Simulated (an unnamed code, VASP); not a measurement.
# Two plane-wave programs on MgS

```xyz
2
Lattice="0.0000 2.6132 2.6015 2.6132 0.0000 2.6015 2.6132 2.6132 0.0000" Properties=species:S:1:pos:R:3 pbc="T T T"
Mg    0.0000    0.0000    0.0000
S     2.6132    2.6132    2.6015
```

Change from the starting cell: biaxial_xy strain +0.5%.

Alike in both runs: task single point; functional r2SCAN; k mesh 8 × 8 × 8; no spin polarisation.

|  | VASP | unnamed code |
| --- | --- | --- |
| version | VASP 6.6.1 | unnamed code |
| potentials or method | VASP PAW PBE potentials, release 64 (Mg, S) | plane waves, PAW |
| plane-wave cutoff (eV) | 520 | 500 |
| occupations | gaussian, width 0.01 eV | fixed |
| valence electrons in the cell | 8 | 16 |

|  | VASP | unnamed code | unnamed code less VASP |
| --- | --- | --- | --- |
| gap on the k mesh at the Fermi level (eV) | 3.39 | 3.42 | +0.029 |
| pressure (GPa) | -1.2 | -0.7 | +0.46 |
| traceless stress, the component that is largest in VASP (GPa) | 0.30 | 0.31 | +0.006 |

VASP's potentials were made for PBE, not for r2SCAN. VASP's potentials hold 8 valence electrons a cell and the unnamed code's 16, so a difference there can come from the potentials and not from the codes.

Cost of the runs:

|  | VASP | unnamed code |
| --- | --- | --- |
| wall time | not given | 2.7 s |
| run on | 1 core | 4 threads |
| processor | Intel Xeon Platinum 8488C (Sapphire Rapids) | not recorded |
| launch command | `mpirun -np 1 vasp_std > vasp.out` | `dft run input.yaml --threads 4 --pin off --max-ram 3686MiB --backend cpu --events-out ev --progress --plain --runs-dir out` |

Each time is that of a single run on a host shared with other jobs, which can slow it. A run may also have computed things that aren't shown. The unnamed code was a development build.
